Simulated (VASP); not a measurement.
# BaTiO3 (R3m) in VASP: further runs, part 3 of 3

VASP 6.6.1. Earlier steps stand in the parts before.

## Step 4: Relaxation of the atoms, PBE (13.10 Å³/atom)

This run uses another cell than the first one, of 13.10 Å³/atom.

Contents of INCAR:

```
SYSTEM = BaTiO3
ALGO = Normal
EDIFF = 1E-7
EDIFFG = -0.02
ENCUT = 520
GGA = PE
IBRION = 2
ISIF = 2
ISMEAR = -1
LASPH = .True.
LCHARG = .False.
LREAL = .False.
LWAVE = .False.
NELM = 60
NSW = 80
PREC = Accurate
SIGMA = 0.02
```

Contents of KPOINTS:

```
k-points
0
Gamma
  8 8 8
  0 0 0
```

Contents of POSCAR:

```
BaTiO3
1.0
    2.8463939388      1.6433663068      2.3330816787
   -2.8463939388      1.6433663068      2.3330816787
    0.0000000000     -3.2867326135      2.3330816787
Ba Ti O
1 1 3
Direct
   -0.0019543295     -0.0019543295     -0.0019543295
    0.4863644942      0.4863644942      0.4863644942
    0.5100996181      0.5100996181      0.0166905991
    0.0166905991      0.5100996181      0.5100996181
    0.5100996181      0.0166905991      0.5100996181
```

Potentials or basis: VASP PAW PBE potentials, release 64 (Ba_sv, Ti_sv, O).

Command:

```sh
cat potpaw_PBE.64/Ba_sv/POTCAR potpaw_PBE.64/Ti_sv/POTCAR potpaw_PBE.64/O/POTCAR > POTCAR
mpirun -np 1 vasp_std > vasp.out
```

OUTCAR:

```text
SYSTEM = BaTiO3
   EDIFF = 1E-7
   EDIFFG = -0.02
   ENCUT = 520
   GGA = PE
   IBRION = 2
   ISIF = 2
   ISMEAR = -1
   LASPH = .True.
   LREAL = .False.
   NELM = 60
   NSW = 80
   PREC = Accurate

 ion  position               nearest neighbor table
   1  0.998  0.998  0.998-   4 2.79   5 2.79   3 2.79   5 2.85   4 2.85   4 2.85   5 2.85   3 2.85
                             3 2.85   4 2.92   5 2.92   3 2.92   2 3.42   2 3.46   2 3.46   2 3.46
   2  0.486  0.486  0.486-   3 1.90   4 1.90   5 1.90   3 2.14   4 2.14   5 2.14   1 3.42   1 3.46
                             1 3.46   1 3.46   1 3.52   1 3.52   1 3.52   1 3.58
   3  0.510  0.510  0.017-   2 1.90   2 2.14   1 2.79   1 2.85   1 2.85   1 2.92
   4  0.017  0.510  0.510-   2 1.90   2 2.14   1 2.79   1 2.85   1 2.85   1 2.92
   5  0.510  0.017  0.510-   2 1.90   2 2.14   1 2.79   1 2.85   1 2.85   1 2.92

  LATTYP: Found a trigonal (rhomboedric) cell.
 ALAT       =     4.0306179914
 COS(alpha) =     0.0025830844

[... 351 lines left out ...]
  energy without entropy =      -40.03359587  energy(sigma->0) =      -40.03359587

 E-fermi :   4.1087     XC(G=0): -11.1306

 val. band max:        3.6170963268   @ k =   0.5000   0.5000   0.5000
 cond. band min:       5.9761494093   @ k =   0.0000   0.0000   0.0000
 fundamental gap:      2.3590530825
 Fermi energy:         4.1086924493

 k-point     1 :       0.0000    0.0000    0.0000
  band No.  band energies     occupation
      1     -52.7474      2.00000
      2     -28.9938      2.00000
      3     -28.9916      2.00000
      4     -28.9916      2.00000
      5     -21.2351      2.00000
      6     -13.1672      2.00000
[... 637 lines left out ...]
     23       7.2148      0.00000
     24       8.5077      0.00000

 [... further k-points ...]

------------------------ aborting loop because EDIFF is reached ----------------------------------------

  FORCE on cell =-STRESS in cart. coord.  units (eV):
  Direction    XX          YY          ZZ          XY          YZ          ZX
  --------------------------------------------------------------------------------------
  -------------------------------------------------------------------------------------
  Total        1.3866686      1.3866686      1.4515944      0.0000000      0.0000000      0.0000000
  in kB       33.9291266     33.9291266     35.5177382      0.0000000      0.0000000      0.0000000
  external PRESSURE =      34.4586638 kB  Pullay stress =       0.0000000 kB
[... 20 lines left out ...]
  FREE ENERGIE OF THE ION-ELECTRON SYSTEM (eV)
  ---------------------------------------------------
  free  energy   TOTEN  =       -40.0335958745 eV

  energy  without entropy=      -40.0335958745  energy(sigma->0) =      -40.03359587

 reached required accuracy - stopping structural energy minimisation
```

CONTCAR:

```text
BaTiO3
   1.00000000000000
     2.8463939387999999    1.6433663068000000    2.3330816787000002
    -2.8463939387999999    1.6433663068000000    2.3330816787000002
     0.0000000000000000   -3.2867326134999999    2.3330816787000002
  Ba              Ti              O
     1     1     3
Direct
     0.9981422857868933    0.9981422857868933    0.9981422857868933
     0.4848204020360867    0.4848204020360867    0.4848204020360867
     0.5099541853226052    0.5099541853226052    0.0184289415318061
     0.0184289415318061    0.5099541853226052    0.5099541853226052
     0.5099541853226052    0.0184289415318061    0.5099541853226052

  0.00000000E+00  0.00000000E+00  0.00000000E+00
  0.00000000E+00  0.00000000E+00  0.00000000E+00
  0.00000000E+00  0.00000000E+00  0.00000000E+00
  0.00000000E+00  0.00000000E+00  0.00000000E+00
  0.00000000E+00  0.00000000E+00  0.00000000E+00
```

Wall time 1.9 min (1 thread of AMD EPYC 9R45 (Zen 5), shared host); peak memory 0.22 GiB.

What came out:

```
Free energy                  : -40.0336 eV
Energy gained by relaxing    : 0.4 meV/atom
Ionic steps                  : 5
Pressure after relaxing      : 3.4 GPa
Largest force after relaxing : 0.012 eV/Å
Band gap on the k mesh       : 2.36 eV (least direct gap 2.79 eV)
```

Forces in eV/Å, atoms in the order of the input:
```
Ba   0.000  0.000 -0.012
Ti   0.000  0.000 -0.010
O    0.000  0.008  0.007
O   -0.007 -0.004  0.007
O    0.007 -0.004  0.007
```

Stress tensor (GPa, compression positive):
```
3.39 0.00 0.00
0.00 3.39 0.00
0.00 0.00 3.55
```

The path:
```
step  energy change (eV)  largest force (eV/Å)  pressure (GPa)
   1              0.0000                0.1242            2.84
   2             -0.0015                0.0631            3.21
   3             -0.0017                0.0233            3.43
   4             -0.0017                0.0264            3.42
   5             -0.0018                0.0122            3.45
```

Final structure:
```cif
data_structure
_symmetry_space_group_name_H-M 'P 1'
_symmetry_Int_Tables_number 1
_cell_length_a 4.0306
_cell_length_b 4.0306
_cell_length_c 4.0306
_cell_angle_alpha 89.852
_cell_angle_beta 89.852
_cell_angle_gamma 89.852
_cell_volume 65.48
loop_
_atom_site_label
_atom_site_type_symbol
_atom_site_fract_x
_atom_site_fract_y
_atom_site_fract_z
_atom_site_occupancy
Ba1 Ba 0.99814 0.99814 0.99814 1
Ti1 Ti 0.48482 0.48482 0.48482 1
O1 O 0.50995 0.50995 0.01843 1
O2 O 0.01843 0.50995 0.50995 1
O3 O 0.50995 0.01843 0.50995 1
```

Caveat: spin-orbit coupling is left out, which moves the levels of the heavy elements. A k mesh can miss the band edges.

## Step 5: Relaxation of the atoms, PBE (z stretched by +2 %)

Contents of INCAR:

```
PREC = Accurate ; ENCUT = 520
EDIFF = 1E-6 ; ISMEAR = -1
SIGMA = 0.02 ; LREAL = False
LASPH = True ; NELM = 60
ALGO = Normal ; ISIF = 2
LWAVE = False ; LCHARG = False
GGA = PE ; IBRION = 2
NSW = 80 ; EDIFFG = -0.02
```

Contents of KPOINTS:

```
Automatic mesh
0
Gamma
  8 8 8
```

POSCAR, as its differences from that of step 4:

```diff
@@ -2,5 +2,5 @@
 1.0
-    2.8463939388      1.6433663068      2.3330816787
-   -2.8463939388      1.6433663068      2.3330816787
-    0.0000000000     -3.2867326135      2.3330816787
+    2.8276671207      1.6325543733      2.3640866530
+   -2.8276671207      1.6325543733      2.3640866530
+    0.0000000000     -3.2651087466      2.3640866530
 Ba Ti O
```

Command:

```sh
cat potpaw_PBE.64/Ba_sv/POTCAR potpaw_PBE.64/Ti_sv/POTCAR potpaw_PBE.64/O/POTCAR > POTCAR
mpirun -np 1 vasp_std > vasp.out
```

Wall time 1.9 min (1 thread of AMD EPYC 9R45 (Zen 5), shared host); peak memory 0.22 GiB.

It converged, with:

```
Free energy                  : -40.0232 eV
Energy gained by relaxing    : 0.5 meV/atom
Ionic steps                  : 6
Pressure after relaxing      : 3.8 GPa
Largest force after relaxing : 0.011 eV/Å
Band gap on the k mesh       : 2.42 eV (least direct gap 2.81 eV)
```

Forces on the atoms (eV/Å):
```
Ba   0.000  0.000 -0.011
Ti   0.000  0.000  0.006
O    0.000 -0.003  0.002
O    0.003  0.001  0.002
O   -0.003  0.001  0.002
```

Stress tensor (GPa, compression positive):
```
5.12 0.00 0.00
0.00 5.12 0.00
0.00 0.00 1.07
```

The path:
```tsv
step	energy change (eV)	largest force (eV/Å)	pressure (GPa)
1	0.0000	0.1806	3.00
2	-0.0019	0.0969	3.39
3	-0.0024	0.0394	3.73
4	-0.0027	0.0263	3.76
5	-0.0027	0.0221	3.77
6	-0.0027	0.0113	3.77
```

Final structure:
```
Ba Ti O
1.0
     2.82767    1.63255    2.36409
    -2.82767    1.63255    2.36409
     0.00000   -3.26511    2.36409
Ba Ti O
1 1 3
Direct
  0.99744 0.99744 0.99744
  0.48369 0.48369 0.48369
  0.51095 0.51095 0.01827
  0.01827 0.51095 0.51095
  0.51095 0.01827 0.51095
```

Levels at points of the mesh, in eV from the valence-band top:
| k point | band 18 | band 19 | band 20 | band 21 | band 22 | band 23 |
| --- | --- | --- | --- | --- | --- | --- |
| (0.00, 0.00, 0.00) | -0.63 | -0.40 | -0.40 | 2.42 | 2.42 | 2.63 |
| (0.50, 0.00, 0.00) | -1.59 | -1.01 | -0.79 | 2.60 | 3.74 | 3.85 |
| (0.50, 0.50, 0.00) | -0.91 | -0.81 | -0.08 | 3.80 | 3.83 | 4.13 |
| (0.50, 0.50, 0.50) | 0.00 | 0.00 | 0.00 | 4.25 | 4.39 | 4.39 |

Caveat: the cell differs from its parent crystal (z stretched by +2 %); spin-orbit coupling is left out, which moves the levels of the heavy elements. A k mesh can miss the band edges.

## Step 6: The runs side by side

| cell | gap on the mesh (eV) | pressure (GPa) | largest force (eV/Å) |
| --- | --- | --- | --- |
| atoms relaxed from a = 4.004 Å, angles 89.9°, 5 atoms, atomic positions A | 2.25 | 6.0 | 0.02 |
| atoms relaxed from a = 4.018 Å, angles 89.5°, 5 atoms, atomic positions B | 2.33 | 4.8 | 0.01 |
| atoms relaxed from a = 4.031 Å, angles 89.9°, 5 atoms, atomic positions B | 2.36 | 3.4 | 0.01 |
| atoms relaxed from a = 4.031 Å, angles 89.1°, 5 atoms, atomic positions B | 2.42 | 3.8 | 0.01 |

Alike in all rows: task relaxation of the atoms; level PBE; potentials or basis VASP PAW PBE potentials, release 64 (Ba_sv, Ti_sv, O); no spin polarisation; k mesh 8 × 8 × 8; cutoff (eV) 520; smearing fermi-dirac 0.02 eV.

Caveats: spin-orbit coupling is left out, which moves the levels of the heavy elements.

Absolute energies hang on the potentials; compare differences alone.
